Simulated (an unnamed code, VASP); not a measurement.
## Mg3Si2N: VASP beside the unnamed code

INCAR

```
ALGO = Normal
EDIFF = 1E-7
ENCUT = 520
GGA = PE
ISIF = 2
ISMEAR = 0
ISPIN = 2
LASPH = T
LCHARG = F
LORBIT = 11
LREAL = F
LWAVE = F
MAGMOM = 0 0 0 0 0 1
NBANDS = 22
NELM = 150
PREC = Accurate
SIGMA = 0.1
```

File KPOINTS:

```
k-points
0
Gamma
  6 6 4
```

Contents of POSCAR:

```
Mg3Si2N
1.0
    3.3866072700      0.0000000000      0.0000000000
    0.0000000000      3.3866072700      0.0000000000
    0.0000000000      0.0000000000      7.4221930400
Mg Si N
3 2 1
Direct
    0.5000000000      0.5000000000      0.0000000000
    0.0000000000      0.5000000000      0.3820000000
    0.5000000000      0.0000000000      0.6180000000
    0.0000000000      0.5000000000      0.7340000300
    0.5000000000      0.0000000000      0.2659999700
    0.0000000000      0.0000000000      0.0000000000
```

Input for the unnamed code:

```yaml
crystal:
  lattice:
    - [3.38660727, 0.0, 0.0]
    - [0.0, 3.38660727, 0.0]
    - [0.0, 0.0, 7.42219304]
  atoms:
    - { symbol: Mg, position: [0.5, 0.5, 0.0] }
    - { symbol: Mg, position: [0.0, 0.5, 0.382] }
    - { symbol: Mg, position: [0.5, 0.0, 0.618] }
    - { symbol: Si, position: [0.0, 0.5, 0.73400003] }
    - { symbol: Si, position: [0.5, 0.0, 0.26599997] }
    - { symbol: "N", position: [0.0, 0.0, 0.0], spin: 1.0 }
basis:
  ecutwfc: 420
kpoints:
  mp_grid: { grid: [6, 6, 4] }
hamiltonian:
  xc: pbe
scf:
  occupations: { method: gaussian, width: 0.1 }
  lower_state_search: "off"
output:
  forces: true
  stress: true
  eigenvalues: true
  populations: true
magnetization:
  spin_polarized: true
```

Change from the starting cell: species swapped into the Hf2CuSb3 type (P-4m2, No. 115).

Alike in both runs: task single point; functional PBE; k mesh 6 × 6 × 4; occupations gaussian, width 0.1 eV; collinear spin.

|  | VASP | unnamed code |
| --- | --- | --- |
| version | VASP 6.6.1 | unnamed code |
| potentials or method | VASP PAW PBE potentials, release 64 (Mg, Si, N) | scalar-relativistic, plane waves, PAW |
| plane-wave cutoff (eV) | 520 | 420 |
| valence electrons in the cell | 19 | 43 |

The unnamed code gave:

- gap on the k mesh at the Fermi level (eV): none
- pressure (GPa): 13.2
- traceless stress, the component that is largest in VASP (GPa): 3.74
- rms of the force components (eV/Å): 0.297
- net moment per atom (μB): 0.00

Question: Which values does VASP return?

Answer: gap on the k mesh at the Fermi level (eV): none; pressure (GPa): 13.1; traceless stress, the component that is largest in VASP (GPa): 3.75; rms of the force components (eV/Å): 0.299; net moment per atom (μB): 0.00.

Atom by atom the forces differ by 0.002 eV/Å (rms over components). A gap of «none» marks a metal or a gap that the smearing closes. The functional is the same, so the differences come from potentials, cutoffs and numerics. VASP's potentials hold 19 valence electrons a cell and the unnamed code's 43, so a difference there can come from the potentials and not from the codes. The unnamed code's warnings: seeded moment not kept.

Run times:

- unnamed code: 46 s of wall time on 1 thread of an Intel Xeon at 2.5 GHz (Skylake/Cascade Lake), started by `dft run input.yaml --threads 1 --pin off --max-ram 2560MiB --backend cpu --events-out ev --progress --plain --runs-dir out`.

Each run was timed once on a shared host, so it is rough. A run may also have computed things that aren't shown. The unnamed code was a development build. These times show the scale of the cost.
